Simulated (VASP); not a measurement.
Input of a VASP 6.6.1 run:

Contents of INCAR:

```
SYSTEM = TiSeS
  PREC = Accurate
  ENCUT = 500
  EDIFF = 1E-8
  ISMEAR = -1
  SIGMA = 0.1
  LREAL = .False.
  LASPH = .True.
  NELM = 120
  ALGO = Normal
  ISIF = 2
  LWAVE = .False.
  LCHARG = .False.
  GGA = PS
  NBANDS = 19
  IBRION = 8
  NSW = 1
  GGA_COMPAT = .False.
```

Contents of KPOINTS:

```
regular mesh
0
Gamma
  10 10 6
  0 0 0
```

Contents of POSCAR:

```
TiSeS
1.0
    3.4224047622      0.0000000000      0.0000000000
   -1.7112023811      2.9638894661      0.0000000000
    0.0000000000      0.0000000000      5.9021520353
Ti Se S
1 1 1
Direct
    0.3333333333      0.6666666667      0.9848678394
    0.6666666667      0.3333333333      0.2587360064
    0.0000000000      0.0000000000      0.7563971442
```

Potentials or basis: VASP PAW PBE potentials, release 64 (Ti_sv, Se, S).

Command:

```bash
$ cat potpaw_PBE.64/Ti_sv/POTCAR potpaw_PBE.64/Se/POTCAR potpaw_PBE.64/S/POTCAR > POTCAR
$ mpirun -np 1 vasp_std > vasp.out
```

Q: Estimate the highest phonon frequency at Γ, LO-TO splitting left out.

A: 355 cm⁻¹.

Phonon frequencies in cm⁻¹ (negative: imaginary):
```csv
q point,frequencies
"(0.000, 0.000, 0.000)",0 0 0 145 145 239 239 248 355
```

The PBEsol phonon run behind this took 39 min (wall time) on one MPI rank of AMD EPYC 9755. The host was shared with other jobs, which can slow a run.
